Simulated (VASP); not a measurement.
CdS: single point with r2SCAN

Crystal: CdS.

```
Cd S
1.0
     0.00000    2.93934    2.93934
     2.93934    0.00000    2.93934
     2.93934    2.93934    0.00000
Cd S
1 1
Cartesian
  0.0000 0.0000 0.0000
  4.4090 4.4090 4.4090
```

| Item | Value |
| --- | --- |
| Program | VASP 6.6.1 |
| Task | single point |
| Functional | r2SCAN |
| Potentials or basis | VASP PAW PBE potentials, release 64 (Cd, S) |
| Cutoff | 550 eV |
| k mesh | 8 × 8 × 8 |
| Occupations | gaussian, width 0.02 eV |
| Spin | no spin polarisation |

```yaml
Pressure: 0.3 GPa
Band_gap_on_the_k_mesh: 1.54 eV
```

Levels at points of the mesh, in eV from the valence-band top:
```tsv
k point	band 5	band 6	band 7	band 8	band 9	band 10	band 11	band 12	band 13	band 14
(0.00, 0.00, 0.00)	-7.41	-7.41	0.00	0.00	0.00	1.54	7.08	7.08	7.08	11.82
(0.50, 0.00, 0.00)	-7.37	-7.04	-4.32	-0.73	-0.73	3.44	7.48	7.48	7.83	11.49
(0.50, 0.50, 0.00)	-7.32	-6.97	-3.87	-1.84	-1.84	3.88	4.73	9.69	11.40	11.40
```

It took 61 s on 1 thread of Intel Xeon 8481C, on a shared host, peak memory 0.19 GiB.

Caveat: the PAW data sets were made with another functional, which shifts forces and pressure a little.
